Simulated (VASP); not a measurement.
# SiO2 (P2_13) in VASP: a series of runs

Runs on SiO2. Level: PBE. Tasks: relaxation of the atoms, single point.

Everything below comes from runs of VASP 6.6.1. Logs are shortened: lines on timing, memory, paths and dates and some standing lists are left out, and cuts for length are marked.

## 1. The cell of the first run

Symmetry: P2_13, No. 198, cubic system. Conventional cell: a = 7.082 Å, b = 7.082 Å, c = 7.082 Å, α = 90.00°, β = 90.00°, γ = 90.00°. Within 2.1 Å of Si (site symmetry 3) lie 4 O at 1.60 to 1.61 Å. Within 2.1 Å of Si (site symmetry 3) lie 4 O at 1.60 to 1.61 Å. O (site symmetry 1) has 2 Si at 1.61 Å within 2.1 Å. O (site symmetry 3) has 2 Si at 1.60 Å within 2.1 Å.

## 2. Relaxation of the atoms, PBE

The input, INCAR:

```
SYSTEM = SiO2
  ALGO = Normal
  EDIFF = 1E-6
  EDIFFG = -0.02
  ENCUT = 520
  GGA = PE
  IBRION = 2
  ISIF = 2
  ISMEAR = -1
  KPAR = 4
  LASPH = .TRUE.
  LCHARG = .FALSE.
  LREAL = Auto
  LWAVE = .FALSE.
  NELM = 80
  NSW = 80
  PREC = Accurate
  SIGMA = 0.01
```

The input, KPOINTS:

```
k-points
0
G
  4 4 4
  0 0 0
```

The input, POSCAR:

```
SiO2
1.0
    7.0817519600      0.0000000000      0.0000000000
    0.0000000000      7.0817519600      0.0000000000
    0.0000000000      0.0000000000      7.0817519600
Si O
8 16
Direct
    0.9779763900      0.5220236100      0.4779763900
    0.5220236100      0.4779763900      0.9779763900
    0.4779763900      0.9779763900      0.5220236100
    0.0220236100      0.0220236100      0.0220236100
    0.7167572800      0.7832427200      0.2167572800
    0.7832427200      0.2167572800      0.7167572800
    0.2167572800      0.7167572800      0.7832427200
    0.2832427200      0.2832427200      0.2832427200
    0.8608409200      0.3364575500      0.5393592500
    0.3608409200      0.1635424500      0.4606407500
    0.1391590800      0.8364575500      0.9606407500
    0.1635424500      0.4606407500      0.3608409200
    0.9606407500      0.1391590800      0.8364575500
    0.4606407500      0.3608409200      0.1635424500
    0.3364575500      0.5393592500      0.8608409200
    0.5393592500      0.8608409200      0.3364575500
    0.1524427700      0.1524427700      0.1524427700
    0.3475572300      0.8475572300      0.6524427700
    0.6524427700      0.3475572300      0.8475572300
    0.8475572300      0.6524427700      0.3475572300
    0.6391590800      0.6635424500      0.0393592500
    0.0393592500      0.6391590800      0.6635424500
    0.6635424500      0.0393592500      0.6391590800
    0.8364575500      0.9606407500      0.1391590800
```

Potentials or basis: VASP PAW PBE potentials, release 64 (Si, O).

Launch:

```bash
cat potpaw_PBE.64/Si/POTCAR potpaw_PBE.64/O/POTCAR > POTCAR
mpirun -np 4 vasp_std > vasp.out
```

OUTCAR:

```text
SYSTEM = SiO2
   EDIFF = 1E-6
   EDIFFG = -0.02
   ENCUT = 520
   GGA = PE
   IBRION = 2
   ISIF = 2
   ISMEAR = -1
   LASPH = .TRUE.
   LREAL = Auto
   NELM = 80
   NSW = 80
   PREC = Accurate

 ion  position               nearest neighbor table
   1  0.978  0.522  0.478-  20 1.60  12 1.61   9 1.61  22 1.61   7 3.07   8 3.07   6 3.07
   2  0.522  0.478  0.978-  19 1.60  15 1.61  14 1.61  21 1.61   7 3.07   8 3.07   5 3.07
   3  0.478  0.978  0.522-  18 1.60  16 1.61  10 1.61  23 1.61   6 3.07   8 3.07   5 3.07
   4  0.022  0.022  0.022-  17 1.60  13 1.61  11 1.61  24 1.61   6 3.07   7 3.07   5 3.07
   5  0.717  0.783  0.217-  20 1.60  16 1.61  21 1.61  24 1.61   3 3.07   4 3.07   2 3.07
   6  0.783  0.217  0.717-  19 1.60  13 1.61   9 1.61  23 1.61   3 3.07   4 3.07   1 3.07
   7  0.217  0.717  0.783-  18 1.60  15 1.61  11 1.61  22 1.61   2 3.07   4 3.07   1 3.07
   8  0.283  0.283  0.283-  17 1.60  12 1.61  14 1.61  10 1.61   2 3.07   3 3.07   1 3.07
   9  0.861  0.336  0.539-   6 1.61   1 1.61
  10  0.361  0.164  0.461-   8 1.61   3 1.61
  11  0.139  0.836  0.961-   7 1.61   4 1.61
  12  0.164  0.461  0.361-   8 1.61   1 1.61
  13  0.961  0.139  0.836-   6 1.61   4 1.61
  14  0.461  0.361  0.164-   8 1.61   2 1.61
[... 8 lines left out ...]
  23  0.664  0.039  0.639-   6 1.61   3 1.61
  24  0.836  0.961  0.139-   5 1.61   4 1.61

  LATTYP: Found a simple cubic cell.
 ALAT       =     7.0817519600

  Lattice vectors:

 A1 = (   7.0817519600,   0.0000000000,   0.0000000000)
 A2 = (   0.0000000000,   7.0817519600,   0.0000000000)
 A3 = (   0.0000000000,   0.0000000000,   7.0817519600)

Analysis of symmetry for initial positions (statically):
=====================================================================
 Subroutine PRICEL returns:
 Original cell was already a primitive cell.

 Routine SETGRP: Setting up the symmetry group for a
 simple cubic supercell.

 Subroutine GETGRP returns: Found 12 space group operations
 (whereof  3 operations were pure point group operations)
 out of a pool of 48 trial point group operations.

The static configuration has the point symmetry C_3 .
 The point group associated with its full space group is T   .

Analysis of symmetry for dynamics (positions and initial velocities):
=====================================================================
 Subroutine PRICEL returns:
 Original cell was already a primitive cell.

 Routine SETGRP: Setting up the symmetry group for a
 simple cubic supercell.

 Subroutine GETGRP returns: Found 12 space group operations
 (whereof  3 operations were pure point group operations)
 out of a pool of 48 trial point group operations.

The dynamic configuration has the point symmetry C_3 .
 The point group associated with its full space group is T   .

 Subroutine INISYM returns: Found 12 space group operations
 (whereof  3 operations are pure point group operations),
 and found     1 'primitive' translations

----------------------------------------------------------------------------------------

                                     Primitive cell

  volume of cell :     355.1584

  direct lattice vectors                    reciprocal lattice vectors
     7.081751960  0.000000000  0.000000000     0.141207996  0.000000000  0.000000000
     0.000000000  7.081751960  0.000000000     0.000000000  0.141207996  0.000000000
     0.000000000  0.000000000  7.081751960     0.000000000  0.000000000  0.141207996

  length of vectors
     7.081751960  7.081751960  7.081751960     0.141207996  0.141207996  0.141207996

  position of ions in fractional coordinates (direct lattice)
     0.977976390  0.522023610  0.477976390
     0.522023610  0.477976390  0.977976390
     0.477976390  0.977976390  0.522023610
     0.022023610  0.022023610  0.022023610
     0.716757280  0.783242720  0.216757280
     0.783242720  0.216757280  0.716757280
[... 16 lines left out ...]
     0.663542450  0.039359250  0.639159080
     0.836457550  0.960640750  0.139159080

  ion indices of the primitive-cell ions
   primitive index   ion index
                 1           1
[... 38 lines left out ...]

  Length of vectors
     0.035301999  0.035301999  0.035301999

  Shift w.r.t. Gamma in fractional coordinates (k-lattice)
     0.000000000  0.000000000  0.000000000

 Subroutine IBZKPT returns following result:
 ===========================================

 Found     11 irreducible k-points:

 Following reciprocal coordinates:
            Coordinates               Weight
  0.000000  0.000000  0.000000      1.000000
  0.250000  0.000000  0.000000      6.000000
  0.500000  0.000000  0.000000      3.000000
  0.250000  0.250000  0.000000     12.000000
  0.500000  0.250000  0.000000      6.000000
 -0.250000  0.500000  0.000000      6.000000
  0.500000  0.500000  0.000000      3.000000
  0.250000  0.250000  0.250000      8.000000
  0.500000  0.250000  0.250000     12.000000
  0.500000  0.500000  0.250000      6.000000
  0.500000  0.500000  0.500000      1.000000
   k-points           NKPTS =     11   k-points in BZ     NKDIM =     11   number of bands    NBANDS=     77
   number of dos      NEDOS =    301   number of ions     NIONS =     24
   total plane-waves  NPLWV = 157464
   dimension x,y,z NGX =    54 NGY =   54 NGZ =   54
   dimension x,y,z NGXF=   108 NGYF=  108 NGZF=  108
   ions per type =               8  16
   NGX,Y,Z   is equivalent  to a cutoff of  12.68, 12.68, 12.68 a.u.
   NGXF,Y,Z  is equivalent  to a cutoff of  25.35, 25.35, 25.35 a.u.
 SYSTEM =  SiO2
   PREC   = accura    normal or accurate (medium, high low for compatibility)
   ISTART =      0    job   : 0-new  1-cont  2-samecut
   ICHARG =      2    charge: 1-file 2-atom 10-const
   ISPIN  =      1    spin polarized calculation?
   LNONCOLLINEAR =      F non collinear calculations
   LSORBIT =      F    spin-orbit coupling
   LASPH  =      T    aspherical Exc in radial PAW
   ENCUT  =  520.0 eV  38.22 Ry    6.18 a.u.  13.17 13.17 13.17*2*pi/ulx,y,z
   NELM   =     80;   NELMIN=  2; NELMDL= -5     # of ELM steps
   EDIFF  = 0.1E-05   stopping-criterion for ELM
   LREAL  =      T    real-space projection
   EDIFFG = -.2E-01   stopping-criterion for IOM
   NSW    =     80    number of steps for IOM
   IBRION =      2    ionic relax: 0-MD 1-quasi-New 2-CG
   NFREE  =      1    steps in history (QN), initial steepest desc. (CG)
   ISIF   =      2    stress and relaxation
   ISYM   =      2    0-nonsym 1-usesym 2-fastsym
   POTIM  = 0.5000    time-step for ionic-motion
   TEBEG  =    0.0;   TEEND  =   0.0 temperature during run
   PSTRESS=    0.0 pullay stress
   NELECT =     128.0000    total number of electrons
   NUPDOWN=      -1.0000    fix difference up-down
   EMIN   =  10.00;   EMAX   =-10.00  energy-range for DOS
   EFERMI =   0.00;   METHOD = LEGACY
   ISMEAR =    -1;   SIGMA  =   0.01  broadening in eV -4-tet -1-fermi 0-gaus
   EFERMI_NEDOS =   21; number of points for ismear=-14 and -15
   IALGO  =     38    algorithm
   IMIX   =      4    mixing-type and parameters
     AMIX     =   0.40;   BMIX     =  1.00
     AMIX_MAG =   1.60;   BMIX_MAG =  1.00
  volume/ion in A,a.u.               =      14.80        99.86
  Fermi-wavevector in a.u.,A,eV,Ry     =   1.165031  2.201589 18.467147  1.357297
  Thomas-Fermi vector in A             =   2.301562
   LORBIT       =      0    0 simple, 1 ext, 2 COOP (PROOUT), +10 PAW based schemes
   GGA     = PE    functional components
   LHFCALC =     F    Hartree Fock is set to
   AEXX    =    0.0000 exact exchange contribution
   IVDW    =     0    specifies the selected vdW correction
   LEPSILON=     F    determine dielectric tensor
   LRPA    =     F    only Hartree local field effects (RPA)
 conjugate gradient relaxation of ions
 non-spin polarized calculation
  energy-cutoff  :      520.00
  volume of cell :      355.16
 maximum number of plane-waves:      9627
 NGX is ok and might be reduce to    54

--------------------------------------- Ionic step        1  -------------------------------------------

 number of electron     127.9999999 magnetization

 Free energy of the ion-electron system (eV)
  ---------------------------------------------------
  ext. energy  EPLUGINS =         0.00000000
  ---------------------------------------------------
  free energy    TOTEN  =      -189.66619995 eV

  energy without entropy =     -189.66619995  energy(sigma->0) =     -189.66619995

------------------------ aborting loop because EDIFF is reached ----------------------------------------

  FORCE on cell =-STRESS in cart. coord.  units (eV):
  Direction    XX          YY          ZZ          XY          YZ          ZX
  --------------------------------------------------------------------------------------
  -------------------------------------------------------------------------------------
  Total       10.1522533     10.1522533     10.1522533      0.0000000      0.0000000      0.0000000
  in kB       45.7984621     45.7984621     45.7984621      0.0000000      0.0000000      0.0000000
  external PRESSURE =      45.7984621 kB  Pullay stress =       0.0000000 kB
[... 155 lines left out ...]
  FREE ENERGIE OF THE ION-ELECTRON SYSTEM (eV)
  ---------------------------------------------------
  free  energy   TOTEN  =      -189.7215780063 eV

  energy  without entropy=     -189.7215780063  energy(sigma->0) =     -189.72157801

[... ionic steps 4 to 10 ...]

--------------------------------------- Ionic step       11  -------------------------------------------

 number of electron     128.0000001 magnetization

------------------------ aborting loop because EDIFF is reached ----------------------------------------
[... 111 lines left out ...]
--------------------------------------- Ionic step       13  -------------------------------------------

 number of electron     128.0000001 magnetization

 Free energy of the ion-electron system (eV)
  ---------------------------------------------------
  ext. energy  EPLUGINS =         0.00000000
  ---------------------------------------------------
  free energy    TOTEN  =      -189.75277577 eV

  energy without entropy =     -189.75277577  energy(sigma->0) =     -189.75277577

 E-fermi :   0.0151     XC(G=0):  -8.2672

 val. band max:       -0.2444984353   @ k =   0.5000   0.5000   0.5000
 cond. band min:       5.4990360566   @ k =   0.0000   0.0000   0.0000
 fundamental gap:      5.7435344919
 Fermi energy:         0.0151454850

 k-point     1 :       0.0000    0.0000    0.0000
  band No.  band energies     occupation
      1     -19.4306      2.00000
      2     -18.5399      2.00000
      3     -18.5399      2.00000
      4     -18.5399      2.00000
      5     -18.5218      2.00000
      6     -18.5218      2.00000
[... 858 lines left out ...]
     75       9.2262      0.00000
     76       9.2262      0.00000
 [bands above 76 left out]

------------------------ aborting loop because EDIFF is reached ----------------------------------------

  FORCE on cell =-STRESS in cart. coord.  units (eV):
  Direction    XX          YY          ZZ          XY          YZ          ZX
  --------------------------------------------------------------------------------------
  -------------------------------------------------------------------------------------
  Total        2.5190722      2.5190722      2.5190722      0.0000000      0.0000000      0.0000000
  in kB       11.3639435     11.3639435     11.3639435      0.0000000      0.0000000      0.0000000
  external PRESSURE =      11.3639435 kB  Pullay stress =       0.0000000 kB
[... 39 lines left out ...]
  FREE ENERGIE OF THE ION-ELECTRON SYSTEM (eV)
  ---------------------------------------------------
  free  energy   TOTEN  =      -189.7527757748 eV

  energy  without entropy=     -189.7527757748  energy(sigma->0) =     -189.75277577

 reached required accuracy - stopping structural energy minimisation
```

Run time: 17 min. Hardware: 4 MPI ranks of Intel Xeon Platinum 8488C (Sapphire Rapids), shared host; peak memory 0.53 GiB.

Results:

| Quantity | Value |
| --- | --- |
| Free energy | -189.7528 eV |
| Energy gained by relaxing | 3.6 meV/atom |
| Ionic steps | 13 |
| Pressure after relaxing | 1.1 GPa |
| Largest force after relaxing | 0.019 eV/Å |
| Band gap on the k mesh | 5.74 eV (least direct gap 5.75 eV) |

Forces in eV/Å, atoms in the order of the input:
```
Si   0.002 -0.002  0.002
Si  -0.002  0.002  0.002
Si   0.002  0.002 -0.002
Si  -0.002 -0.002 -0.002
Si   0.003 -0.003  0.003
Si  -0.003  0.003  0.003
Si   0.003  0.003 -0.003
Si  -0.003 -0.003 -0.003
O    0.015 -0.008  0.009
O    0.015  0.008 -0.009
O   -0.015 -0.008 -0.009
O    0.008 -0.009  0.015
O   -0.009 -0.015 -0.008
O   -0.009  0.015  0.008
O   -0.008  0.009  0.015
O    0.009  0.015 -0.008
O   -0.002 -0.002 -0.002
O    0.002  0.002 -0.002
O   -0.002  0.002  0.002
O    0.002 -0.002  0.002
O   -0.015  0.008  0.009
O    0.009 -0.015  0.008
O    0.008  0.009 -0.015
O   -0.008 -0.009 -0.015
```

Step by step:
```tsv
step	energy change (eV)	largest force (eV/Å)	pressure (GPa)
1	0.0000	0.2856	4.58
2	-0.0374	0.1672	3.76
3	-0.0554	0.2919	2.73
4	-0.0545	0.6469	2.01
5	-0.0641	0.2276	2.37
6	-0.0731	0.2187	1.98
7	-0.0741	0.3146	1.82
8	-0.0792	0.2316	1.67
9	-0.0860	0.0437	1.20
10	-0.0860	0.0498	1.19
11	-0.0863	0.0275	1.17
12	-0.0864	0.0264	1.13
13	-0.0866	0.0193	1.14
```

Final structure:
```
CELL_PARAMETERS angstrom
7.08175 0.00000 0.00000
0.00000 7.08175 0.00000
0.00000 0.00000 7.08175
ATOMIC_POSITIONS crystal
Si 0.97676 0.52324 0.47676
Si 0.52324 0.47676 0.97676
Si 0.47676 0.97676 0.52324
Si 0.02324 0.02324 0.02324
Si 0.71393 0.78607 0.21393
Si 0.78607 0.21393 0.71393
Si 0.21393 0.71393 0.78607
Si 0.28607 0.28607 0.28607
O 0.86033 0.33308 0.53235
O 0.36033 0.16692 0.46765
O 0.13967 0.83308 0.96765
O 0.16692 0.46765 0.36033
O 0.96765 0.13967 0.83308
O 0.46765 0.36033 0.16692
O 0.33308 0.53235 0.86033
O 0.53235 0.86033 0.33308
O 0.15445 0.15445 0.15445
O 0.34555 0.84555 0.65445
O 0.65445 0.34555 0.84555
O 0.84555 0.65445 0.34555
O 0.63967 0.66692 0.03235
O 0.03235 0.63967 0.66692
O 0.66692 0.03235 0.63967
O 0.83308 0.96765 0.13967
```

[end of part 1 of 2]
